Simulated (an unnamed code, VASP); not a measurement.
# Two plane-wave programs on Na3ScAg

```xyz
5
Lattice="5.4627 0.0000 0.0000 0.0000 5.4627 0.0000 0.0000 0.0000 5.4627" Properties=species:S:1:pos:R:3 pbc="T T T"
Na    0.0000    2.7313    2.7313
Na    2.7313    0.0000    2.7313
Na    2.7313    2.7313    0.0000
Sc    0.0000    0.0000    0.0000
Ag    2.7313    2.7313    2.7313
```

Change from the starting cell: species swapped into the KMgH3 type (Pm-3m, No. 221).

Alike in both runs: functional PBE; k mesh 4 × 4 × 4; occupations gaussian, width 0.1 eV; no spin polarisation.

The unnamed code relaxed the structure, and its values are those at the end. VASP's run is a single point on that final structure, the one shown.

|  | VASP | unnamed code |
| --- | --- | --- |
| version | VASP 6.6.1 | unnamed code |
| potentials or method | VASP PAW PBE potentials, release 64 (Na_pv, Sc_sv, Ag) | scalar-relativistic, plane waves, PAW |
| plane-wave cutoff (eV) | 520 | 420 |
| valence electrons in the cell | 43 | 57 |

```tsv
	VASP	unnamed code	unnamed code less VASP
gap on the k mesh at the Fermi level (eV)	none	none	-
pressure (GPa)	0.3	0.3	0.00
```

A gap of «none» marks a metal or a gap that the smearing closes. VASP's potentials hold 43 valence electrons a cell and the unnamed code's 57, so a difference there can come from the potentials and not from the codes.

How long it took:

- unnamed code: 29 s of wall time on 1 thread of an Intel Xeon Platinum 8259CL (Skylake/Cascade Lake), started by `dft run input.yaml --threads 1 --pin off --max-ram 2048MiB --backend cpu --events-out ev --progress --plain --runs-dir out`.

Each run was timed once on a host shared with other jobs, which can slow it. The unnamed code's time covers its whole relaxation, of 9 steps. The unnamed code was a development build. These times show the scale of the cost.
